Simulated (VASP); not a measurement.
# V (Im-3m) in VASP: a series of runs, part 2 of 2

VASP 6.6.1. The steps go on from the part before.

## (3) Single point, LDA, collinear spin, ferromagnetic start

This run uses another cell than the first one, of 12.78 Å³/atom.

File INCAR:

```
PREC     = Accurate       # precision mode
ENCUT    = 500            # plane-wave cutoff, eV
EDIFF    = 1E-6           # SCF threshold, eV
ISMEAR   = -1             # smearing method
SIGMA    = 0.3            # smearing width, eV
LREAL    = False          # projectors in reciprocal space
LASPH    = True           # aspherical terms in the spheres
NELM     = 200            # most SCF steps
ALGO     = Normal         # electronic algorithm
ISIF     = 2              # what is computed and relaxed
LWAVE    = False          # write WAVECAR
LCHARG   = True           # write CHGCAR
ISPIN    = 2              # spin polarisation
MAGMOM   = 1.5            # initial moments
LORBIT   = 11             # projections on sites
LMAXMIX  = 4              # l up to which the mixer works
LELF     = True           # ELF
LVHAR    = True         
NBANDS   = 16             # bands
GGA_COMPAT= False
```

File KPOINTS:

```
Automatic mesh
0
Gamma
  11 11 11
```

File POSCAR:

```
V
1.0
   -1.4728885184      1.4728885184      1.4728885184
    1.4728885184     -1.4728885184      1.4728885184
    1.4728885184      1.4728885184     -1.4728885184
V
1
Direct
    0.0000000000      0.0000000000      0.0000000000
```

Potentials or basis: VASP PAW LDA potentials, release 64 (V_sv).

On the command line:

```
> cat potpaw_LDA.64/V_sv/POTCAR > POTCAR
> mpirun -np 1 vasp_std > vasp.out
```

OUTCAR:

```text
PREC = Accurate
   ENCUT = 500
   EDIFF = 1E-6
   ISMEAR = -1
   LREAL = False
   LASPH = True
   NELM = 200
   ISIF = 2
   ISPIN = 2
   LORBIT = 11

 ion  position               nearest neighbor table
   1  0.000  0.000  0.000-

  LATTYP: Found a body centered cubic cell.
 ALAT       =     2.9457770368

  Lattice vectors:

 A1 = (  -1.4728885184,   1.4728885184,   1.4728885184)
 A2 = (   1.4728885184,  -1.4728885184,   1.4728885184)
 A3 = (   1.4728885184,   1.4728885184,  -1.4728885184)

Analysis of symmetry for initial positions (statically):
=====================================================================
 Subroutine PRICEL returns:
 Original cell was already a primitive cell.

 Routine SETGRP: Setting up the symmetry group for a
 body centered cubic supercell.

 Subroutine GETGRP returns: Found 48 space group operations
 (whereof 48 operations were pure point group operations)
 out of a pool of 48 trial point group operations.

The static configuration has the point symmetry O_h .

Analysis of symmetry for dynamics (positions and initial velocities):
=====================================================================
 Subroutine PRICEL returns:
 Original cell was already a primitive cell.

 Routine SETGRP: Setting up the symmetry group for a
 body centered cubic supercell.

 Subroutine GETGRP returns: Found 48 space group operations
 (whereof 48 operations were pure point group operations)
 out of a pool of 48 trial point group operations.

The dynamic configuration has the point symmetry O_h .

Analysis of structural, dynamic, and magnetic symmetry:
=====================================================================
 Subroutine PRICEL returns:
 Original cell was already a primitive cell.

 Routine SETGRP: Setting up the symmetry group for a
 body centered cubic supercell.

 Subroutine GETGRP returns: Found 48 space group operations
 (whereof 48 operations were pure point group operations)
 out of a pool of 48 trial point group operations.

The overall configuration has the point symmetry O_h .

 Subroutine INISYM returns: Found 48 space group operations
 (whereof 48 operations are pure point group operations),
[... 125 lines left out ...]
 spin polarized calculation
  energy-cutoff  :      500.00
  volume of cell :       12.78
 maximum number of plane-waves:       335
   NGX =  9   NGY =  9   NGZ =  9

 number of electron      13.0000007 magnetization      -0.0032974

 number of electron      13.0000007 magnetization       0.0004481

 Free energy of the ion-electron system (eV)
  ---------------------------------------------------
  ext. energy  EPLUGINS =         0.00000000
  ---------------------------------------------------
  free energy    TOTEN  =       -10.16277011 eV

  energy without entropy =       -9.77068907  energy(sigma->0) =       -9.96672959

 E-fermi :  10.2853     XC(G=0): -13.5151

 val. band max:       10.2578302693   @ k =  -0.1818   0.1818   0.0909
 cond. band min:      10.3042991620   @ k =   0.0909   0.0909   0.0000
 fundamental gap:      0.0464688928
 Fermi energy:        10.2853308050

 spin component 1

 k-point     1 :       0.0000    0.0000    0.0000
  band No.  band energies     occupation
      1     -52.7202      1.00000
      2     -26.3291      1.00000
      3     -26.3291      1.00000
      4     -26.3291      1.00000
      5       3.5371      1.00000
      6      10.5718      0.27790
[... 435 lines left out ...]
      5       7.9935      0.99952
      6       8.8096      0.99275
[... 8 lines left out ...]
     15      40.4056      0.00000
     16      43.4086      0.00000

 [... further k-points ...]

 spin component 2

 k-point     1 :       0.0000    0.0000    0.0000
  band No.  band energies     occupation
      1     -52.7199      1.00000
      2     -26.3287      1.00000
      3     -26.3287      1.00000
      4     -26.3287      1.00000
      5       3.5373      1.00000
      6      10.5721      0.27771
[... 435 lines left out ...]
      5       7.9938      0.99952
      6       8.8098      0.99274
[... 8 lines left out ...]
     15      40.4058      0.00000
     16      43.4088      0.00000

 [... further k-points ...]
[... 5 lines left out ...]
  --------------------------------------------------------------------------------------
  -------------------------------------------------------------------------------------
  Total       -0.0714910     -0.0714910     -0.0714910     -0.0000000     -0.0000000     -0.0000000
  in kB       -8.9617374     -8.9617374     -8.9617374     -0.0000000     -0.0000000     -0.0000000
  external PRESSURE =      -8.9617374 kB  Pullay stress =       0.0000000 kB

 VOLUME and BASIS-vectors are now :
 -----------------------------------------------------------------------------
  energy-cutoff  :      500.00
  volume of cell :       12.78
      direct lattice vectors                 reciprocal lattice vectors
    -1.472888518  1.472888518  1.472888518     0.000000000  0.339469005  0.339469005
     1.472888518 -1.472888518  1.472888518     0.339469005  0.000000000  0.339469005
     1.472888518  1.472888518 -1.472888518     0.339469005  0.339469005  0.000000000

 POSITION                                       TOTAL-FORCE (eV/Angst)
 -----------------------------------------------------------------------------------
      0.00000      0.00000      0.00000        -0.000000      0.000000     -0.000000
 -----------------------------------------------------------------------------------
    total drift:                                0.000000     -0.000000      0.000000

  FREE ENERGIE OF THE ION-ELECTRON SYSTEM (eV)
  ---------------------------------------------------
  free  energy   TOTEN  =       -10.1627701108 eV

  energy  without entropy=       -9.7706890706  energy(sigma->0) =       -9.96672959

 total charge

# of ion       s       p       d       tot
------------------------------------------
    1        2.360   6.236   3.177  11.774

 magnetization (x)

# of ion       s       p       d       tot
------------------------------------------
    1        0.000   0.000   0.000   0.000
```

OSZICAR:

```text
N       E                     dE             d eps       ncg     rms          rms(c)
DAV:   1     0.877323348160E+02    0.87732E+02   -0.63410E+03  3632   0.873E+02
DAV:   2    -0.968979498699E+01   -0.97422E+02   -0.93380E+02  4000   0.265E+02
DAV:   3    -0.111557635470E+02   -0.14660E+01   -0.14641E+01  4016   0.356E+01
DAV:   4    -0.111610191276E+02   -0.52556E-02   -0.52555E-02  4296   0.225E+00
DAV:   5    -0.111610614056E+02   -0.42278E-04   -0.42278E-04  4024   0.188E-01    0.207E+01
DAV:   6    -0.101831398747E+02    0.97792E+00   -0.13965E+00  3648   0.207E+01    0.287E+00
DAV:   7    -0.101686717086E+02    0.14468E-01   -0.42751E-02  4048   0.225E+00    0.182E+00
DAV:   8    -0.101663256597E+02    0.23460E-02   -0.46924E-03  3944   0.704E-01    0.970E-01
DAV:   9    -0.101624957297E+02    0.38299E-02   -0.17816E-03  4120   0.516E-01    0.238E-01
DAV:  10    -0.101627571923E+02   -0.26146E-03   -0.33483E-04  4088   0.184E-01    0.382E-02
DAV:  11    -0.101627667559E+02   -0.95637E-05   -0.10214E-05  4000   0.294E-02    0.177E-02
DAV:  12    -0.101627697520E+02   -0.29961E-05   -0.13511E-06  3272   0.122E-02    0.676E-03
DAV:  13    -0.101627701108E+02   -0.35873E-06   -0.12811E-07  2072   0.429E-03
   1 F= -.10162770E+02 E0= -.99667296E+01  d E =-.392081E+00  mag=     0.0000
```

Run time: 12 s. Hardware: 1 thread of Intel Xeon 8481C, shared host; peak memory 0.13 GiB.

Results:

* Free energy: -10.1628 eV
* Pressure: -0.9 GPa
* Net moment: 0.00 μB per cell
* Valence electrons inside the program's atomic spheres: V 11.77

Caveat: so wide a smearing shifts energies and pressures; the moments typed at the start vanished in this run.

## (4) Single point, LDA, collinear spin, ferromagnetic start

This run uses another cell than the first one, of 15.00 Å³/atom.

File INCAR:

```
SYSTEM = V
PREC = Accurate ; ENCUT = 500
EDIFF = 1E-6 ; ISMEAR = -1
SIGMA = 0.3 ; LREAL = .FALSE.
LASPH = .TRUE. ; NELM = 200
ALGO = Normal ; ISIF = 2
LWAVE = .FALSE. ; LCHARG = .FALSE.
ISPIN = 2 ; MAGMOM = 1.5
LORBIT = 11 ; LMAXMIX = 4
NBANDS = 16 ; GGA_COMPAT = .FALSE.
```

File KPOINTS:

```
regular mesh
0
G
  11 11 11
  0 0 0
```

File POSCAR:

```
V
1.0
   -1.5537525442      1.5537525442      1.5537525442
    1.5537525442     -1.5537525442      1.5537525442
    1.5537525442      1.5537525442     -1.5537525442
V
1
Direct
    0.0000000000      0.0000000000      0.0000000000
```

On the command line:

```
> cat potpaw_LDA.64/V_sv/POTCAR > POTCAR
> mpirun -np 1 vasp_std > vasp.out
```

It took 14 s on 1 thread of Intel Xeon 8481C, shared host; peak memory 0.13 GiB.

The run converged. Its results:

| Item | Value |
| --- | --- |
| Free energy | -9.9721 eV |
| Pressure | -23.7 GPa |
| Net moment | 0.00 μB per cell |
| Valence electrons inside the program's atomic spheres | V 11.51 |

Levels at points of the mesh, in eV from the Fermi level:
Spin up:
| k point | band 4 | band 5 | band 6 | band 7 | band 8 | band 9 | band 10 | band 11 |
| --- | --- | --- | --- | --- | --- | --- | --- | --- |
| (0.00, 0.00, 0.00) | -37.05 | -6.41 | 0.25 | 0.25 | 0.25 | 1.98 | 1.98 | 19.57 |
Spin down:
```
           k point  band 4  band 5  band 6  band 7  band 8  band 9  band 10  band 11
(0.00, 0.00, 0.00)  -37.05   -6.41    0.25    0.25    0.25    1.98     1.98    19.57
```

Caveat: the cell stands under tension; so wide a smearing shifts energies and pressures; the moments typed at the start vanished in this run.

## (5) Single point, LDA, collinear spin, ferromagnetic start

This run uses another cell than the first one, of 14.63 Å³/atom.

File INCAR:

```
PREC     = Accurate       # precision mode
ENCUT    = 500            # plane-wave cutoff, eV
EDIFF    = 1E-6           # SCF threshold, eV
ISMEAR   = -1             # smearing method
SIGMA    = 0.3            # smearing width, eV
LREAL    = F              # projectors in reciprocal space
LASPH    = T              # aspherical terms in the spheres
NELM     = 200            # most SCF steps
ALGO     = Normal         # electronic algorithm
ISIF     = 2              # what is computed and relaxed
LWAVE    = F              # write WAVECAR
LCHARG   = T              # write CHGCAR
ISPIN    = 2              # spin polarisation
MAGMOM   = 1.5            # initial moments
LORBIT   = 11             # projections on sites
LMAXMIX  = 4              # l up to which the mixer works
LELF     = T              # ELF
LVHAR    = T            
NBANDS   = 16             # bands
GGA_COMPAT= F
```

File KPOINTS:

```
Automatic mesh
0
Gamma
  11 11 11
```

File POSCAR:

```
V
1.0
   -1.5408577377      1.5408577377      1.5408577377
    1.5408577377     -1.5408577377      1.5408577377
    1.5408577377      1.5408577377     -1.5408577377
V
1
Direct
    0.0000000000      0.0000000000      0.0000000000
```

On the command line:

```
> cat potpaw_LDA.64/V_sv/POTCAR > POTCAR
> mpirun -np 1 vasp_std > vasp.out
```

It took 22 s on 1 thread of Intel Xeon 8481C, shared host; peak memory 0.13 GiB.

It converged, with:

| Item | Value |
| --- | --- |
| Free energy | -10.0236 eV |
| Pressure | -21.1 GPa |
| Net moment | 0.00 μB per cell |
| Valence electrons inside the program's atomic spheres | V 11.55 |

Levels at points of the mesh, in eV from the Fermi level:
Spin up:
```tsv
k point	band 3	band 4	band 5	band 6	band 7	band 8	band 9	band 10	band 11	band 12
(0.00, 0.00, 0.00)	-36.98	-36.98	-6.47	0.25	0.25	0.25	2.05	2.05	19.76	19.76
```
Spin down:
```
           k point  band 3  band 4  band 5  band 6  band 7  band 8  band 9  band 10  band 11  band 12
(0.00, 0.00, 0.00)  -36.98  -36.98   -6.47    0.25    0.25    0.25    2.05     2.05    19.76    19.76
```

Caveat: the cell stands under tension; so wide a smearing shifts energies and pressures; the moments typed at the start vanished in this run.

## (6) Overview

```tsv
cell	gap on the mesh (eV)	pressure (GPa)	moment (μB)
a = 2.623 Å, angles 109.5°, 1 atom	none	-14.7	0.00
a = 2.551 Å, angles 109.5°, 1 atom	none	-0.9	0.00
a = 2.691 Å, angles 109.5°, 1 atom	none	-23.7	0.00
a = 2.669 Å, angles 109.5°, 1 atom	none	-21.1	0.00
```

Alike in all rows: task single point; level LDA; potentials or basis VASP PAW LDA potentials, release 64 (V_sv); spin collinear, ferromagnetic start; k mesh 11 × 11 × 11; cutoff (eV) 500; smearing fermi-dirac 0.3 eV.

Caveats: so wide a smearing shifts energies and pressures; the moments typed at the start vanished in this run; the cell stands under tension (at least some runs).

Total energies depend on the potentials used, so only differences within one code and one set of settings carry meaning.

The gap in the log of VASP goes by the Fermi energy; the results here count the filled bands.